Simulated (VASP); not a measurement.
Here is a VASP 6.6.1 calculation.

INCAR

```
SYSTEM = SiO2
PREC = Accurate ; ENCUT = 520
EDIFF = 1E-8 ; ISMEAR = -1
SIGMA = 0.02 ; LREAL = .False.
LASPH = .True. ; NELM = 120
ALGO = Normal ; ISIF = 2
LWAVE = .False. ; LCHARG = .False.
GGA = PE ; LEFG = .True.
NBANDS = 44 ; GGA_COMPAT = .False.
```

The input KPOINTS:

```
regular mesh
0
Gamma
  5 3 5
  0 0 0
```

File POSCAR:

```
SiO2
1.0
    4.9307837218      0.0000000000      0.0000000000
    0.0000000000      8.1797136600      0.0000000000
   -2.3780493166      0.0000000000      4.4040313598
Si O
4 8
Direct
    0.5814621400      0.9377826000      0.3494910100
    0.7457533400      0.5636597100      0.3062191000
    0.4185378600      0.4377826000      0.6505089900
    0.2542466600      0.0636597100      0.6937809000
    0.4511798800      0.9462661600      0.5902159400
    0.6507759400      0.7506889900      0.3094447000
    0.1091054500      0.5454151500      0.5340997100
    0.6775033200      0.5112863900      0.9694384900
    0.5488201200      0.4462661600      0.4097840600
    0.3492240600      0.2506889900      0.6905553000
    0.8908945500      0.0454151500      0.4659002900
    0.3224966800      0.0112863900      0.0305615100
```

Potentials or basis: VASP PAW PBE potentials, release 64 (Si, O).

The run is started by

```bash
$ cat potpaw_PBE.64/Si/POTCAR potpaw_PBE.64/O/POTCAR > POTCAR
$ mpirun -np 1 vasp_std > vasp.out
```

Problem. What does it give for the largest force?

Solution. 0.292 eV/Å.

Problem. What does it give for the pressure?

Solution. 4.6 GPa.

Problem. Estimate the band gap on the k mesh.

Solution. 5.73 eV.

Stress tensor (GPa, compression positive):
```
 4.65  0.00 -0.05
 0.00  4.62  0.00
-0.05  0.00  4.66
```

Caveat: the cell stands under pressure; without QUAD_EFG the Cq values of the log hold for a quadrupole moment of 1 mb, not for the nuclei. A k mesh can miss the band edges.

The VASP run behind this (12 atoms in its input) took 4.7 min of wall time on one MPI rank of virtual AMD Turin. The host was shared, so the time is rough.
